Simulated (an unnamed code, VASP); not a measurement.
# InP: VASP beside the unnamed code

The input INCAR:

```
PREC = Accurate
ENCUT = 520
EDIFF = 1E-6
ISMEAR = -1
SIGMA = 0.02
LREAL = F
LASPH = T
NELM = 60
ALGO = Normal
ISIF = 2
LWAVE = F
LCHARG = T
GGA = PE
LELF = T
LVHAR = T
NBANDS = 16
```

File KPOINTS:

```
Automatic mesh
0
Gamma
  8 8 8
```

The input POSCAR:

```
InP
1.0
    0.0451933442      2.9538133435      2.9538133435
    2.9538133435      0.0451933442      2.9538133435
    2.9990066877      2.9990066877      0.0000000000
In P
1 1
Direct
    0.0025243361      0.0025243361     -0.0025243361
    0.2474756639      0.2474756639      0.2525243361
```

Input for the unnamed code:

```yaml
crystal:
  lattice:
    - [0.0451933442, 2.9538133435, 2.9538133435]
    - [2.9538133435, 0.0451933442, 2.9538133435]
    - [2.9990066877, 2.9990066877, 0.0]
  atoms:
    - { symbol: In, position: [0.0025243361, 0.0025243361, -0.0025243361] }
    - { symbol: P, position: [0.2474756639, 0.2474756639, 0.2525243361] }
kpoints:
  mp_grid: { grid: [8, 8, 8] }
  band_path:
    path:
      - [0.0, 0.0, 0.0]
      - [-0.5, -0.5, 0.0]
      - [-0.375, -0.375, 0.25]
      - [-0.375, 0.0, 0.375]
      - [0.0, 0.0, 0.5]
      - [-0.5, -0.25, 0.25]
    npoints: 1
hamiltonian:
  xc: pbe
scf:
  occupations: { method: fermi_dirac, width: 0.02 }
  n_extra_bands: 4
output:
  forces: true
  stress: true
  eigenvalues: true
  write_density: true
  write_potential: true
  elf: true
  volumetric_format: npy
```

Change from the starting cell: shear_xy strain +3.1%.

Alike in both runs: task single point; functional PBE; k mesh 8 × 8 × 8; occupations fermi-dirac, width 0.02 eV; no spin polarisation.

```csv
,VASP,unnamed code
version,VASP 6.6.1,unnamed code
potentials or method,"VASP PAW PBE potentials, release 64 (In_d, P)","plane waves, PAW"
plane-wave cutoff (eV),520,420
valence electrons in the cell,18,18
```

The unnamed code gave:

```
pressure (GPa)                                                : 1.7
traceless stress, the component that is largest in VASP (GPa) : -1.32
rms of the force components (eV/Å)                            : 0.005
```

**Question.** Which values does VASP return?

**Answer.** Pressure (GPa): 1.6; traceless stress, the component that is largest in VASP (GPa): -1.32; rms of the force components (eV/Å): 0.004.

Atom by atom the forces differ by 0.001 eV/Å (rms over components).

Cost of the runs:

|  | VASP | unnamed code |
| --- | --- | --- |
| wall time | not given | 4.7 s |
| run on | 1 core | 4 threads |
| processor | AMD EPYC 7R13 | Arm Neoverse N1 |
| launch command | `mpirun -np 1 vasp_std > vasp.out` | `dft run input.yaml --threads 4 --pin off --max-ram 4608MiB --backend cpu --events-out ev --progress --plain --runs-dir out` |

Each run was timed once on a shared host, so it is rough. A time includes anything else that the run computed. The unnamed code was a development build.
